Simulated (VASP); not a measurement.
**SrC2: vibrations by perturbation theory with LDA**

The system is SrC2.

```
Sr C
1.0
    -1.99572    1.99572    3.34214
     1.99572   -1.99572    3.34214
     1.99572    1.99572   -3.34214
Sr C
1 2
Direct
  0.00000 0.00000 0.00000
  0.40637 0.40637 0.00000
  0.59363 0.59363 0.00000
```

- Program: VASP 6.6.1
- Task: vibrations by perturbation theory
- Functional: LDA
- Potentials or basis: VASP PAW LDA potentials, release 64 (Sr_sv, C)
- Cutoff: 520 eV
- k mesh: 10 × 10 × 10
- Occupations: gaussian, width 0.01 eV
- Spin: no spin polarisation
- Dipole correction: no
- Further INCAR settings: ALGO = Normal; EDIFF = 1e-08; IBRION = 8; NSW = 1

```json
{
  "Electronic dielectric tensor (diagonal)": "3.57, 3.57, 4.34",
  "Born charges (mean of the diagonal)": "Sr +2.34; C -1.17 e",
  "Highest phonon frequency at Γ": "1898 cm⁻¹"
}
```

Phonon frequencies in cm⁻¹ (negative: imaginary):
| q point | frequencies |
| --- | --- |
| (0.000, 0.000, 0.000) | 0 0 0 210 210 240 240 256 1898 |

Electronic dielectric tensor:
```
3.57 0.00 0.00
0.00 3.57 0.00
0.00 0.00 4.34
```

Born effective charge tensors (e):
atom 1, Sr
```
2.44 0.00 0.00
0.00 2.44 0.00
0.00 0.00 2.15
```
atom 2, C
```
-1.22  0.00  0.00
 0.00 -1.22  0.00
 0.00  0.00 -1.08
```
atom 3, C
```
-1.22  0.00  0.00
 0.00 -1.22  0.00
 0.00  0.00 -1.08
```

Wall time 16 min on 1 thread of Intel(R) Xeon(R) 6975P-C (Granite Rapids), on a shared host, peak memory 0.63 GiB.
